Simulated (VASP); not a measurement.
Here is a VASP 6.6.1 calculation.

The input INCAR:

```
SYSTEM = Bi2O
PREC = Accurate
ENCUT = 520
EDIFF = 1E-6
ISMEAR = -1
SIGMA = 0.06122561905347299
LREAL = .FALSE.
LASPH = .TRUE.
NELM = 60
ALGO = Normal
ISIF = 2
LWAVE = .FALSE.
LCHARG = .TRUE.
GGA = PE
LELF = .TRUE.
LVHAR = .TRUE.
NBANDS = 25
```

Contents of KPOINTS:

```
regular mesh
0
G
  15 15 15
  0 0 0
```

The input POSCAR:

```
Bi2O
1.0
    0.0000000000      3.1930553921      3.1930553921
    3.1930553921      0.0000000000      3.1930553921
    3.1930553921      3.1930553921      0.0000000000
Bi O
2 1
Direct
    0.2500000000      0.2500000000      0.2500000000
    0.7500000000      0.7500000000      0.7500000000
    0.0000000000      0.0000000000      0.0000000000
```

Potentials or basis: VASP PAW PBE potentials, release 64 (Bi_d, O).

Run with:

```bash
$ cat potpaw_PBE.64/Bi_d/POTCAR potpaw_PBE.64/O/POTCAR > POTCAR
$ mpirun -np 1 vasp_std > vasp.out
```

**Question.** Estimate the pressure.

**Answer.** 4.7 GPa.

**Question.** Estimate the band gap on the k mesh.

**Answer.** Zero (bands 18 and 19 overlap by 2.00 eV).

Caveat: the cell stands under pressure; spin-orbit coupling is left out, which moves the levels of the heavy elements.

Cost: the PBE single point behind this (3 atoms in its input) took 4.4 min (wall time) on one MPI rank of virtual AMD Turin. The host was shared with other jobs, which can slow a run.
